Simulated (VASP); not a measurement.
# CoSi in VASP: relaxation of the atoms with PBEsol

Aim: the relaxation of the atoms of CoSi with PBEsol.

Everything below comes from runs of VASP 6.6.1. Logs are shortened: lines on timing, memory, paths and dates and some standing lists are left out, and cuts for length are marked.

## (1) The cell of the first run

The cell holds a slab with vacuum, 24 atoms: a = 4.386 Å, b = 4.386 Å, c = 26.880 Å, α = 90.00°, β = 90.00°, γ = 90.00°.

## (2) Relaxation of the atoms, PBEsol

INCAR

```
SYSTEM = CoSi
PREC     = Accurate       ! precision mode
ENCUT    = 520            ! plane-wave cutoff, eV
EDIFF    = 1E-6           ! SCF threshold, eV
ISMEAR   = 0              ! smearing method
SIGMA    = 0.1            ! smearing width, eV
LREAL    = Auto         
LASPH    = .TRUE.         ! aspherical terms in the spheres
NELM     = 80             ! most SCF steps
ALGO     = Normal         ! electronic algorithm
ISIF     = 2              ! what is computed and relaxed
LWAVE    = .FALSE.        ! write WAVECAR
LCHARG   = .FALSE.        ! write CHGCAR
LDIPOL   = .TRUE.       
IDIPOL   = 3            
DIPOL    = 0.5 0.5 0.500
GGA      = PS             ! functional
IBRION   = 2              ! ionic algorithm
NSW      = 80             ! ionic steps
EDIFFG   = -0.02          ! ionic threshold
LUSENCCL = .FALSE.
```

KPOINTS

```
regular mesh
0
G
  8 8 1
  0 0 0
```

POSCAR

```
CoSi
1.0
    4.3858255304      0.0000000000      0.0000000000
    0.0000000000      4.3858255304      0.0000000000
    0.0000000000      0.0000000000     26.8799323108
Co Si
12 12
Direct
    0.8543553236      0.8543553236      0.2790185598
    0.1456446764      0.3543553236      0.3130725326
    0.6456446764      0.1456446764      0.3606003413
    0.3543553236      0.6456446764      0.3946543141
    0.8543553236      0.8543553236      0.4421821228
    0.1456446764      0.3543553236      0.4762360957
    0.6456446764      0.1456446764      0.5237639043
    0.3543553236      0.6456446764      0.5578178772
    0.8543553236      0.8543553236      0.6053456859
    0.1456446764      0.3543553236      0.6393996587
    0.6456446764      0.1456446764      0.6869274674
    0.3543553236      0.6456446764      0.7209814402
    0.6566711518      0.3433288482      0.2808176788
    0.3433288482      0.8433288482      0.3112734136
    0.8433288482      0.6566711518      0.3623994603
    0.1566711518      0.1566711518      0.3928551951
    0.6566711518      0.3433288482      0.4439812418
    0.3433288482      0.8433288482      0.4744369766
    0.8433288482      0.6566711518      0.5255630234
    0.1566711518      0.1566711518      0.5560187582
    0.6566711518      0.3433288482      0.6071448049
    0.3433288482      0.8433288482      0.6376005397
    0.8433288482      0.6566711518      0.6887265864
    0.1566711518      0.1566711518      0.7191823212
```

Potentials or basis: VASP PAW PBE potentials, release 64 (Co, Si).

Launch:

```bash
cat potpaw_PBE.64/Co/POTCAR potpaw_PBE.64/Si/POTCAR > POTCAR
mpirun -np 1 vasp_std > vasp.out
```

OUTCAR:

```text
SYSTEM = CoSi
   PREC = Accurate
   ENCUT = 520
   EDIFF = 1E-6
   ISMEAR = 0
   LREAL = Auto
   LASPH = .TRUE.
   NELM = 80
   ISIF = 2
   GGA = PS
   IBRION = 2
   NSW = 80
   EDIFFG = -0.02

 ion  position               nearest neighbor table
   1  0.854  0.854  0.279-  14 2.31  13 2.31  15 2.40  14 2.40  13 2.40   3 2.70   2 2.70   2 2.70

   2  0.146  0.354  0.313-  15 2.30  13 2.31  16 2.31  14 2.31  13 2.40  14 2.40   4 2.70   1 2.70
                             1 2.70   3 2.70   3 2.70
   3  0.646  0.146  0.361-  14 2.30  16 2.31  13 2.31  15 2.31  17 2.40  16 2.40  15 2.40   5 2.70
                             1 2.70   4 2.70   4 2.70   2 2.70   2 2.70
   4  0.354  0.646  0.395-  17 2.30  15 2.31  18 2.31  16 2.31  14 2.40  15 2.40  16 2.40   2 2.70
                             3 2.70   3 2.70   5 2.70   5 2.70   6 2.70
   5  0.854  0.854  0.442-  16 2.30  18 2.31  15 2.31  17 2.31  18 2.40  17 2.40  19 2.40   7 2.70
                             3 2.70   4 2.70   4 2.70   6 2.70   6 2.70
   6  0.146  0.354  0.476-  19 2.30  20 2.31  18 2.31  17 2.31  18 2.40  17 2.40  16 2.40   7 2.70
                             7 2.70   8 2.70   5 2.70   5 2.70   4 2.70
   7  0.646  0.146  0.524-  18 2.30  17 2.31  19 2.31  20 2.31  19 2.40  20 2.40  21 2.40   6 2.70
                             6 2.70   5 2.70   8 2.70   8 2.70   9 2.70
   8  0.354  0.646  0.558-  21 2.30  19 2.31  22 2.31  20 2.31  19 2.40  20 2.40  18 2.40   6 2.70
                            10 2.70   9 2.70   9 2.70   7 2.70   7 2.70
   9  0.854  0.854  0.605-  20 2.30  22 2.31  19 2.31  21 2.31  23 2.40  22 2.40  21 2.40  11 2.70
[... 16 lines left out ...]
                            16 2.71  16 2.71  18 2.71  18 2.71  19 2.71
  18  0.343  0.843  0.474-   7 2.30   5 2.31   4 2.31   6 2.31   5 2.40   6 2.40   8 2.40  16 2.71
                            17 2.71  17 2.71  19 2.71  19 2.71  20 2.71
  19  0.843  0.657  0.526-   6 2.30   8 2.31   9 2.31   7 2.31   8 2.40   7 2.40   5 2.40  21 2.71
                            20 2.71  20 2.71  18 2.71  18 2.71  17 2.71
  20  0.157  0.157  0.556-   9 2.30   6 2.31   8 2.31   7 2.31  10 2.40   8 2.40   7 2.40  22 2.71
                            21 2.71  21 2.71  19 2.71  19 2.71  18 2.71
  21  0.657  0.343  0.607-   8 2.30  10 2.31  11 2.31   9 2.31  10 2.40   9 2.40   7 2.40  23 2.71
                            19 2.71  20 2.71  20 2.71  22 2.71  22 2.71
  22  0.343  0.843  0.638-  11 2.30   9 2.31   8 2.31  10 2.31  12 2.40   9 2.40  10 2.40  24 2.71
                            20 2.71  23 2.71  23 2.71  21 2.71  21 2.71
  23  0.843  0.657  0.689-  10 2.30  12 2.31  11 2.31   9 2.40  12 2.40  11 2.40  21 2.71  22 2.71
                            22 2.71  24 2.71  24 2.71
  24  0.157  0.157  0.719-  11 2.31  10 2.31  12 2.31  11 2.40  12 2.40  22 2.71  23 2.71  23 2.71

  LATTYP: Found a simple tetragonal cell.
 ALAT       =     4.3858255304
 C/A-ratio  =     6.1288193350

  Lattice vectors:

 A1 = (   4.3858255304,   0.0000000000,   0.0000000000)
 A2 = (   0.0000000000,   4.3858255304,   0.0000000000)
[... 213 lines left out ...]
 dipolmoment           0.000000      0.000000     -0.000000 electrons x Angstroem

--------------------------------------- Ionic step        1  -------------------------------------------

 number of electron     155.9999961 magnetization

 Free energy of the ion-electron system (eV)
  ---------------------------------------------------
  ext. energy  EPLUGINS =         0.00000000
  ---------------------------------------------------
  free energy    TOTEN  =      -173.67329112 eV

  energy without entropy =     -173.62920496  energy(sigma->0) =     -173.65124804

------------------------ aborting loop because EDIFF is reached ----------------------------------------

  FORCE on cell =-STRESS in cart. coord.  units (eV):
  Direction    XX          YY          ZZ          XY          YZ          ZX
  --------------------------------------------------------------------------------------
  -------------------------------------------------------------------------------------
  Total       -9.1656948     -9.4277341     -2.8353372      0.0000000     -0.6990913      0.0000000
  in kB      -28.4017499    -29.2137315     -8.7858628      0.0000000     -2.1662750      0.0000000
  external PRESSURE =     -22.1337814 kB  Pullay stress =       0.0000000 kB
[... 155 lines left out ...]
  FREE ENERGIE OF THE ION-ELECTRON SYSTEM (eV)
  ---------------------------------------------------
  free  energy   TOTEN  =      -173.9967797982 eV

  energy  without entropy=     -173.9401854149  energy(sigma->0) =     -173.96848261

[... ionic steps 4 to 11 ...]

--------------------------------------- Ionic step       12  -------------------------------------------

 number of electron     155.9999990 magnetization

------------------------ aborting loop because EDIFF is reached ----------------------------------------
[... 111 lines left out ...]
--------------------------------------- Ionic step       14  -------------------------------------------

 number of electron     155.9999988 magnetization

 dipolmoment           0.000000      0.000000      0.000000 electrons x Angstroem

 Free energy of the ion-electron system (eV)
  ---------------------------------------------------
  ext. energy  EPLUGINS =         0.00000000
  ---------------------------------------------------
  free energy    TOTEN  =      -174.05969609 eV

  energy without entropy =     -174.00347236  energy(sigma->0) =     -174.03158422

 E-fermi :   3.7485     XC(G=0):  -7.1643

 val. band max:        3.7371680960   @ k =   0.0000   0.5000   0.0000
 cond. band min:       3.7675084754   @ k =   0.5000   0.0000   0.0000
 fundamental gap:      0.0303403794
 Fermi energy:         3.7485322048

 k-point     1 :       0.0000    0.0000    0.0000
  band No.  band energies     occupation
      1      -9.9268      2.00000
      2      -9.3041      2.00000
      3      -8.4153      2.00000
      4      -7.3001      2.00000
      5      -6.0328      2.00000
      6      -4.8463      2.00000
[... 2221 lines left out ...]
     89       6.5349      0.00000
     90       6.7283      0.00000

 [... further k-points ...]

 [bands above 90 left out]

------------------------ aborting loop because EDIFF is reached ----------------------------------------

 vacuum level on the upper side and lower side of the slab       (xc-potential included)        -0.013        -0.013

  FORCE on cell =-STRESS in cart. coord.  units (eV):
  Direction    XX          YY          ZZ          XY          YZ          ZX
  --------------------------------------------------------------------------------------
  -------------------------------------------------------------------------------------
  Total       -5.0655604     -8.9725874     -0.4245188      0.0000000     -0.5419729      0.0000000
  in kB      -15.6966583    -27.8033678     -1.3154570      0.0000000     -1.6794121      0.0000000
  external PRESSURE =     -14.9384944 kB  Pullay stress =       0.0000000 kB
[... 39 lines left out ...]
  FREE ENERGIE OF THE ION-ELECTRON SYSTEM (eV)
  ---------------------------------------------------
  free  energy   TOTEN  =      -174.0596960909 eV

  energy  without entropy=     -174.0034723565  energy(sigma->0) =     -174.03158422

 reached required accuracy - stopping structural energy minimisation

 vacuum level on the upper side and lower side of the slab         8.352         8.352
```

Run time: 71 min. Hardware: 1 × NVIDIA H100 80GB with 1 thread of AMD EPYC 7R13 (Zen 3), shared host; peak memory 2 GiB.

Results:

```
Free energy                  : -174.0597 eV
Energy gained by relaxing    : 16.1 meV/atom
Ionic steps                  : 14
Largest force after relaxing : 0.016 eV/Å
Band gap on the k mesh       : zero (bands 78 and 79 overlap by 0.24 eV)
```

Forces on the atoms (eV/Å):
```
Co  -0.007  0.007  0.003
Co   0.012  0.003  0.006
Co   0.002  0.005  0.000
Co  -0.001  0.010  0.001
Co  -0.002  0.006  0.001
Co  -0.001  0.005  0.005
Co  -0.001 -0.005 -0.005
Co  -0.002 -0.006 -0.001
Co  -0.001 -0.010 -0.001
Co   0.002 -0.005  0.000
Co   0.012 -0.003 -0.006
Co  -0.007 -0.007 -0.003
Si   0.008  0.004  0.005
Si   0.000  0.006  0.011
Si  -0.007  0.011  0.011
Si   0.002  0.014 -0.003
Si  -0.002  0.010 -0.010
Si  -0.003 -0.002  0.003
Si  -0.003  0.002 -0.003
Si  -0.002 -0.010  0.010
Si   0.002 -0.014  0.003
Si  -0.007 -0.011 -0.011
Si   0.000 -0.006 -0.011
Si   0.008 -0.004 -0.005
```

The path:
```tsv
step	energy change (eV)	largest force (eV/Å)	pressure (GPa)
1	0.0000	1.3170	-2.21
2	-0.2619	0.6855	-2.08
3	-0.3235	0.3882	-1.87
4	-0.3641	0.2122	-1.75
5	-0.3670	0.1874	-1.71
6	-0.3794	0.1138	-1.64
7	-0.3805	0.1048	-1.59
8	-0.3840	0.0529	-1.58
9	-0.3844	0.0534	-1.57
10	-0.3854	0.0276	-1.54
11	-0.3854	0.0325	-1.54
12	-0.3859	0.0237	-1.53
13	-0.3860	0.0260	-1.50
14	-0.3864	0.0165	-1.49
```

Final structure:
```
CELL_PARAMETERS angstrom
4.38583 0.00000 0.00000
0.00000 4.38583 0.00000
0.00000 0.00000 26.87993
ATOMIC_POSITIONS crystal
Co 0.84485 0.85712 0.28410
Co 0.15356 0.35263 0.31341
Co 0.64332 0.14652 0.36162
Co 0.35554 0.64297 0.39431
Co 0.85380 0.85182 0.44233
Co 0.14472 0.35374 0.47603
Co 0.64472 0.14626 0.52397
Co 0.35380 0.64818 0.55767
Co 0.85554 0.85703 0.60569
Co 0.14332 0.35348 0.63838
Co 0.65356 0.14737 0.68659
Co 0.34485 0.64288 0.71590
Si 0.66256 0.35998 0.28271
Si 0.34303 0.84492 0.30629
Si 0.84361 0.65488 0.36226
Si 0.15558 0.15233 0.39227
Si 0.65610 0.34163 0.44413
Si 0.34334 0.84273 0.47422
Si 0.84334 0.65727 0.52578
Si 0.15610 0.15837 0.55587
Si 0.65558 0.34767 0.60773
Si 0.34361 0.84512 0.63774
Si 0.84303 0.65508 0.69371
Si 0.16256 0.14002 0.71729
```

Levels at points of the mesh, in eV from the Fermi level:
```tsv
k point	band 76	band 77	band 78	band 79	band 80	band 81
(0.00, 0.00, 0.00)	-0.25	-0.06	-0.02	0.27	0.27	0.43
(0.50, 0.00, 0.00)	-0.32	-0.20	-0.20	0.02	0.02	0.79
(0.00, 0.50, 0.00)	-0.37	-0.15	-0.01	0.09	0.62	0.79
(0.50, 0.50, 0.00)	-0.19	-0.15	-0.15	0.15	0.15	0.21
```

Caveat: the PAW data sets were made with another functional, which shifts forces and pressure a little.

The gap in the log of VASP goes by the Fermi energy; the results here count the filled bands.